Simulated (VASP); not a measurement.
# NaLi3S2: single point with PBE+D3(BJ)

The system is NaLi3S2.

```
Li S Na
1.0
     7.42985    0.07712    0.08327
     0.07712    7.65079    0.04525
     0.08327    0.04525    7.35553
Li S Na
12 8 4
Direct
  0.98610 0.63618 0.42195
  0.33529 0.90780 0.46157
  0.27997 0.11543 0.79292
  0.95600 0.04043 0.35202
  0.03927 0.66968 0.04607
  0.41435 0.43793 0.72323
  0.24690 0.15596 0.19417
  0.43346 0.57188 0.23976
  0.69738 0.65884 0.51576
  0.04093 0.42040 0.70225
  0.81468 0.15068 0.91371
  0.03917 0.92745 0.99061
  0.19030 0.67047 0.65199
  0.25274 0.80933 0.19331
  0.68596 0.92396 0.51528
  0.05840 0.13991 0.64579
  0.98120 0.26886 0.13608
  0.41824 0.34693 0.06180
  0.76083 0.74112 0.12134
  0.68073 0.40562 0.64328
  0.74574 0.91292 0.78655
  0.47290 0.75276 0.90318
  0.71983 0.45110 0.97939
  0.66749 0.23686 0.32852
```

| Property | Result |
| --- | --- |
| Program | VASP 6.6.1 |
| Task | single point |
| Functional | PBE |
| Dispersion | D3(BJ) |
| Potentials or basis | VASP PAW PBE potentials, release 64 (Li_sv, S, Na_pv) |
| Cutoff | 520 eV |
| k mesh | 1 × 1 × 1, shifted |
| Occupations | fermi-dirac, width 0.1551 eV |
| Spin | no spin polarisation |
| Dipole correction | no |
| Further INCAR settings | LREAL = Auto; ALGO = Normal; EDIFF = 1e-06; NBANDS = 74; ISYM = 0 |

```
Largest force              : 5.455 eV/Å
Dispersion energy per atom : -0.254 eV
```

Forces in eV/Å, atoms in the order of the input:
```
Li   0.625  0.250 -0.593
Li   0.241 -0.281  0.815
Li   1.666  0.230  1.344
Li  -0.075 -0.406  0.513
Li   0.583 -1.988 -0.245
Li  -1.444  0.246  0.335
Li   0.136 -0.325  0.208
Li   0.013  0.356  0.509
Li  -0.775 -0.828 -0.302
Li  -0.532  0.053  0.201
Li   0.273  1.334 -0.230
Li   0.305  0.921  0.127
S    0.202 -0.105  0.787
S   -0.675  1.128 -0.557
S   -2.417  1.452 -4.669
S   -0.567 -0.881 -0.725
S   -0.681 -0.401 -0.268
S    0.095 -0.768 -0.717
S    0.245  1.118 -0.155
S    1.439 -0.050 -0.558
Na   1.776 -0.811  4.098
Na  -0.836 -0.380 -0.104
Na   0.707  0.247  0.015
Na  -0.305 -0.114  0.173
```

Levels at points of the mesh, in eV from the Fermi level:
```csv
k point,band 52,band 53,band 54,band 55,band 56,band 57,band 58,band 59,band 60,band 61
"(0.25, 0.25, 0.25)",-1.95,-1.77,-1.49,-1.45,-1.29,1.21,1.90,2.07,2.48,2.74
```

Wall time 47 s on 1 thread of Intel(R) Xeon(R) 6975P-C (Granite Rapids) (shared host), peak memory 0.43 GiB.

Caveat: the k points lie up to 0.85 Å⁻¹ apart, too coarse for converged energies, forces and pressures; the atoms stand as in a frame of molecular dynamics.
